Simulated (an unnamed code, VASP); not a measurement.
## One calculation of SrAl3O2, two programs

```
CELL_PARAMETERS angstrom
5.20792 0.00000 0.00000
-2.60396 4.51019 0.00000
0.00000 0.00000 5.03948
ATOMIC_POSITIONS crystal
Sr 0.00000 0.00000 0.09446
Al 0.50000 0.00000 0.54477
Al 0.00000 0.50000 0.54477
Al 0.50000 0.50000 0.54477
O 0.33333 0.66667 0.77856
O 0.66667 0.33333 0.77856
```

Alike in both runs: functional PBE; k mesh 6 × 6 × 4; occupations gaussian, width 0.1 eV; collinear spin.

The unnamed code relaxed the structure, and its values are those at the end. VASP's run is a single point on that final structure, the one shown.

|  | VASP | unnamed code |
| --- | --- | --- |
| version | VASP 6.6.1 | unnamed code |
| potentials or method | VASP PAW PBE potentials, release 64 (Sr_sv, Al, O) | scalar-relativistic, plane waves, PAW |
| plane-wave cutoff (eV) | 520 | 420 |
| valence electrons in the cell | 31 | 31 |

```csv
,VASP,unnamed code,unnamed code less VASP
gap on the k mesh at the Fermi level (eV),none,none,-
pressure (GPa),0.1,0.1,-0.02
rms of the force components (eV/Å),0.011,0.004,-0.0072
net moment per atom (μB),0.00,0.00,0.000
```

A gap of «none» marks a metal or a gap that the smearing closes. The functional is the same, so the differences come from potentials, cutoffs and numerics. The unnamed code's warnings: seeded moment not kept.

Time and hardware:

|  | unnamed code | VASP |
| --- | --- | --- |
| wall time | 199 s | not given |
| run on | 1 thread | 1 core |
| processor | Intel Xeon at 2.7 GHz | Intel Xeon 6975P-C (Granite Rapids) |
| launch command | `dft run input.yaml --threads 1 --pin off --max-ram 2560MiB --backend cpu --events-out ev --progress --plain --runs-dir out` | `mpirun -np 1 vasp_std > vasp.out` |

Each run was timed once on a host shared with other jobs, which can slow it. The unnamed code's time covers its whole relaxation, of 16 steps. The unnamed code was a development build.
